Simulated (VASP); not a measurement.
**CdTe: single point with HSE06**

System: CdTe, a slab with vacuum.

```
CELL_PARAMETERS angstrom
4.70079 0.00000 0.00000
-2.35039 4.07100 0.00000
0.00000 0.00000 24.60000
ATOMIC_POSITIONS crystal
Cd 0.33333 0.66667 0.32595
Te 0.66667 0.33333 0.34072
```

| Quantity | Value |
| --- | --- |
| Program | VASP 6.6.1 |
| Task | single point |
| Functional | HSE06 |
| Potentials or basis | VASP PAW PBE potentials, release 64 (Cd, Te) |
| Cutoff | 400 eV |
| k mesh | 6 × 6 × 1 |
| Occupations | fermi-dirac, width 0.02 eV |
| Spin | no spin polarisation |
| Dipole correction | yes |
| Grid for exact exchange (PRECFOCK) | Normal |
| Further INCAR settings | ALGO = Normal; EDIFF = 1e-06; NBANDS = 16 |
| Share of exact exchange | 0.25 |
| Screening parameter | 0.2079 1/Å |

```json
{
  "Largest force": "0.007 eV/Å",
  "Band gap on the k mesh": "1.96 eV"
}
```

Forces on the atoms (eV/Å):
```
Cd   0.000  0.000 -0.007
Te   0.000  0.000  0.007
```

Levels at points of the mesh, in eV from the valence-band top:
| k point | band 6 | band 7 | band 8 | band 9 | band 10 | band 11 | band 12 | band 13 |
| --- | --- | --- | --- | --- | --- | --- | --- | --- |
| (0.00, 0.00, 0.00) | -8.77 | -1.26 | 0.00 | 0.00 | 1.96 | 4.95 | 5.67 | 5.99 |
| (0.50, 0.00, 0.00) | -8.45 | -3.92 | -1.19 | -0.27 | 3.50 | 4.42 | 7.05 | 7.43 |

It took 24 min on 1 thread of Intel(R) Xeon(R) Platinum 8488C (Sapphire Rapids) (shared host), peak memory 0.57 GiB.

Caveat: the PAW data sets were made with another functional, which shifts forces and pressure a little; spin-orbit coupling is left out, which moves the levels of the heavy elements.
